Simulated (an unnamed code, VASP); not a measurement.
WC: VASP beside the unnamed code

```
CELL_PARAMETERS angstrom
2.88503 0.00000 0.00000
-1.44252 2.49851 0.00000
0.00000 0.00000 2.81153
ATOMIC_POSITIONS crystal
W 0.00000 0.00000 0.00000
C 0.66667 0.33333 0.50000
```

Alike in both runs: functional LDA; k mesh 24 × 24 × 20; occupations fermi-dirac, width 0.15 eV; no spin polarisation.

The unnamed code relaxed the structure, and its values are those at the end. VASP's run is a single point on that final structure, the one shown.

|  | VASP | unnamed code |
| --- | --- | --- |
| version | VASP 6.6.1 | unnamed code |
| potentials or method | VASP PAW LDA potentials, release 64 (W_sv, C), cutoff 520 eV | scalar-relativistic, plane waves, PAW |
| valence electrons in the cell | 18 | 18 |

The unnamed code gave:

| Item | Value |
| --- | --- |
| gap on the k mesh at the Fermi level (eV) | none |
| pressure (GPa) | 0.0 |

Estimate VASP's values.

gap on the k mesh at the Fermi level (eV): none; pressure (GPa): 2.6.

LDA's correlation is that of Perdew and Zunger in VASP and of Perdew and Wang (1992) in the unnamed code. A gap of «none» marks a metal or a gap that the smearing closes.

Spin-orbit coupling is off throughout.

How long it took:

- unnamed code: 23 s of wall time on 4 threads of an Intel Xeon Platinum 8259CL (Skylake/Cascade Lake), started by `dft run input.yaml --threads 4 --pin off --max-ram 10240MiB --backend cpu --events-out ev --progress --plain --runs-dir out`.

Each run was timed once on a shared host, so it is rough. The unnamed code's time covers its whole relaxation, of 4 steps. The unnamed code was a development build.
